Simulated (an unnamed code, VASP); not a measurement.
## Two plane-wave programs on Ti14GeN16

Contents of INCAR:

```
SYSTEM = Ti14GeN16
PREC = Accurate ; ENCUT = 520
EDIFF = 1E-6 ; ISMEAR = 1
SIGMA = 0.1 ; LREAL = Auto
LASPH = .TRUE. ; NELM = 120
ALGO = Normal ; ISIF = 2
LWAVE = .FALSE. ; LCHARG = .FALSE.
GGA = PE ; NBANDS = 152
GGA_COMPAT = .FALSE.
```

File KPOINTS:

```
Automatic mesh
0
G
  2 2 2
  0 0 0
```

Contents of POSCAR:

```
Ti14GeN16
1.0
   -4.2465873400      4.2465873400      4.2465873400
    4.2465873400     -4.2465873400      4.2465873400
    4.2465873400      4.2465873400     -4.2465873400
Ge Ti N
1 14 16
Direct
    0.2303783800      0.4584535100      0.2285903200
   -0.0145968300      0.2424283600      0.7344399500
    0.0038664400      0.5032166800      0.4998432800
    0.0005453400      0.7529940800      0.2442265800
    0.2411618200      0.0048036700      0.7641285800
    0.2592858200      0.2427516900      0.5069781500
    0.2459496300      0.7527079800     -0.0015729600
    0.4868186400     -0.0287081200      0.4849508300
    0.5084837200      0.2424223900      0.2575055000
    0.5016866800      0.5032623500      0.0020580400
    0.5092679000      0.7530158100      0.7529519000
    0.7659050000      0.0047283000      0.2393170100
    0.7362697500      0.2427574600     -0.0160470800
    0.7613185200      0.5204102400      0.7595493100
    0.7547761200      0.7527257700      0.5072498500
    0.0007918700     -0.0007205500      0.4989822000
   -0.0044986800      0.2542229700      0.2591938100
    0.0000969600      0.5014122600     -0.0016985900
   -0.0004351400      0.7420805300      0.7430016900
    0.2547863100     -0.0020507500      0.2529974500
    0.2610394800      0.2543103800     -0.0062548100
    0.2493963600      0.4965078900      0.7476115000
    0.2457775000      0.7430576000      0.4977637100
    0.5007847500     -0.0007209200     -0.0010155300
    0.5010458300      0.2470683300      0.7464983500
    0.5036189200      0.5014118300      0.5018233000
    0.4995671600      0.7430331100      0.2439437900
    0.7454478200     -0.0020497300      0.7436566500
    0.7482757700      0.2470655200      0.4992675900
    0.7493815700      0.4965077100      0.2476046800
    0.7448461700      0.7421248600     -0.0022337400
```

Input for the unnamed code:

```yaml
crystal:
  lattice:
    - [-4.24658734, 4.24658734, 4.24658734]
    - [4.24658734, -4.24658734, 4.24658734]
    - [4.24658734, 4.24658734, -4.24658734]
  atoms:
    - { symbol: Ge, position: [0.23037838, 0.45845351, 0.22859032] }
    - { symbol: Ti, position: [-0.01459683, 0.24242836, 0.73443995] }
    - { symbol: Ti, position: [0.00386644, 0.50321668, 0.49984328] }
    - { symbol: Ti, position: [0.00054534, 0.75299408, 0.24422658] }
    - { symbol: Ti, position: [0.24116182, 0.00480367, 0.76412858] }
    - { symbol: Ti, position: [0.25928582, 0.24275169, 0.50697815] }
    - { symbol: Ti, position: [0.24594963, 0.75270798, -0.00157296] }
    - { symbol: Ti, position: [0.48681864, -0.02870812, 0.48495083] }
    - { symbol: Ti, position: [0.50848372, 0.24242239, 0.2575055] }
    - { symbol: Ti, position: [0.50168668, 0.50326235, 0.00205804] }
    - { symbol: Ti, position: [0.5092679, 0.75301581, 0.7529519] }
    - { symbol: Ti, position: [0.765905, 0.0047283, 0.23931701] }
    - { symbol: Ti, position: [0.73626975, 0.24275746, -0.01604708] }
    - { symbol: Ti, position: [0.76131852, 0.52041024, 0.75954931] }
    - { symbol: Ti, position: [0.75477612, 0.75272577, 0.50724985] }
    - { symbol: "N", position: [0.00079187, -0.00072055, 0.4989822] }
    - { symbol: "N", position: [-0.00449868, 0.25422297, 0.25919381] }
    - { symbol: "N", position: [9.696e-05, 0.50141226, -0.00169859] }
    - { symbol: "N", position: [-0.00043514, 0.74208053, 0.74300169] }
    - { symbol: "N", position: [0.25478631, -0.00205075, 0.25299745] }
    - { symbol: "N", position: [0.26103948, 0.25431038, -0.00625481] }
    - { symbol: "N", position: [0.24939636, 0.49650789, 0.7476115] }
    - { symbol: "N", position: [0.2457775, 0.7430576, 0.49776371] }
    - { symbol: "N", position: [0.50078475, -0.00072092, -0.00101553] }
    - { symbol: "N", position: [0.50104583, 0.24706833, 0.74649835] }
    - { symbol: "N", position: [0.50361892, 0.50141183, 0.5018233] }
    - { symbol: "N", position: [0.49956716, 0.74303311, 0.24394379] }
    - { symbol: "N", position: [0.74544782, -0.00204973, 0.74365665] }
    - { symbol: "N", position: [0.74827577, 0.24706552, 0.49926759] }
    - { symbol: "N", position: [0.74938157, 0.49650771, 0.24760468] }
    - { symbol: "N", position: [0.74484617, 0.74212486, -0.00223374] }
basis:
  ecutwfc: 420
  xc_grid: 2
hamiltonian:
  xc: pbe
  pseudopotentials: { kind: paw, paw: { folder: soft_1 } }
kpoints:
  mp_grid: { grid: [2, 2, 2] }
scf:
  occupations: { method: methfessel_paxton, width: 0.1 }
  max_iter: 160
output:
  forces: true
  eigenvalues: true
checkpoint:
  write: "../q0.end.mesh.run"
  compress: false
  write_wavefunctions: false
  write_every: 100000
```

Alike in both runs: task single point; functional PBE; k mesh 2 × 2 × 2; occupations methfessel-paxton of order 1, width 0.1 eV; no spin polarisation.

|  | VASP | unnamed code |
| --- | --- | --- |
| version | VASP 6.6.1 | unnamed code |
| potentials or method | VASP PAW PBE potentials, release 64 (Ge_d, Ti_sv, N), cutoff 520 eV | plane-wave PAW DFT |
| valence electrons in the cell | 262 | 262 |

```tsv
	VASP	unnamed code	unnamed code less VASP
rms of the force components (eV/Å)	0.330	0.326	-0.0041
```

Atom by atom the forces differ by 0.009 eV/Å (rms over components). The functional is the same, so the differences come from potentials, cutoffs and numerics.

The k mesh is coarse, so the values compare programs but aren't converged.

Run times:

|  | unnamed code | VASP |
| --- | --- | --- |
| wall time | 5.1 s | not given |
| run on | 8 threads | 1 core |
| processor | Intel Xeon Platinum 8259CL (Skylake/Cascade Lake) | Intel Xeon Platinum 8259CL (Skylake/Cascade Lake) |
| launch command | `dft run input.yaml --threads 8 --pin off --max-ram 19783MiB --backend cpu --events-out ev --progress --plain --runs-dir out` | `mpirun -np 1 vasp_std > vasp.out` |

Each time is that of a single run on a shared host, so it is rough. A time includes anything else that the run computed. The unnamed code was a development build.
